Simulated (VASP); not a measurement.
Set up this calculation in VASP 6.6.1, as the native input.

* Task: single point
* Functional: PBE
* Potentials or basis: VASP PAW PBE potentials, release 64 (Si, Cl)
* Cutoff: 400 eV
* k mesh: 9 × 9 × 1
* Occupations: gaussian, width 0.03 eV
* Spin: no spin polarisation
* Dipole correction: yes
* Further INCAR settings: ALGO = Normal; EDIFF = 1e-06; NBANDS = 39; NELMDL = -8

The structure of Si5Cl lies in POSCAR:

```
Si5Cl
1.0
    3.8676348618      0.0000000000      0.0000000000
   -1.9338173806      3.3494700840      0.0000000000
    0.0000000000      0.0000000000     31.5810817559
Si Cl
10 2
Direct
    0.0000000000      0.0000000000      0.2875139006
    0.6666670000      0.3333330000      0.3125124525
    0.6666670000      0.3333330000      0.3875081082
    0.3333330000      0.6666670000      0.4125066602
    0.3333330000      0.6666670000      0.4875023159
    0.0000000000      0.0000000000      0.5125008678
    0.0000000000      0.0000000000      0.5874933398
    0.6666670000      0.3333330000      0.6124918918
    0.6666670000      0.3333330000      0.6874875475
    0.3333330000      0.6666670000      0.7124860994
    0.3333330000      0.6666670000      0.7783483145
    0.0000000000      0.0000000000      0.2216516855
```

These files were run (other wordings do the same):

INCAR

```
SYSTEM = Si5Cl
PREC = Accurate
ENCUT = 400
EDIFF = 1E-6
ISMEAR = 0
SIGMA = 0.03
LREAL = .False.
LASPH = .True.
NELM = 120
ALGO = Normal
ISIF = 2
LWAVE = .False.
LCHARG = .True.
LDIPOL = .True.
IDIPOL = 3
DIPOL = 0.5 0.5 0.500
GGA = PE
LELF = .True.
LVHAR = .True.
LVACPOTAV = .True.
NBANDS = 39
GGA_COMPAT = .False.
NELMDL = -8
```

KPOINTS

```
regular mesh
0
Gamma
  9 9 1
  0 0 0
```

Potentials or basis: VASP PAW PBE potentials, release 64 (Si, Cl).

Launch:

```console
$ cat potpaw_PBE.64/Si/POTCAR potpaw_PBE.64/Cl/POTCAR > POTCAR
$ mpirun -np 1 vasp_std > vasp.out
```

Results of the run:

| Quantity | Value |
| --- | --- |
| Largest force | 0.149 eV/Å |
| Band gap on the k mesh | 0.81 eV (least direct gap 1.49 eV) |

Wall time 6.1 min on 1 thread of Intel(R) Xeon(R) Processor (Emerald Rapids), with other jobs on the host, peak memory 0.45 GiB.
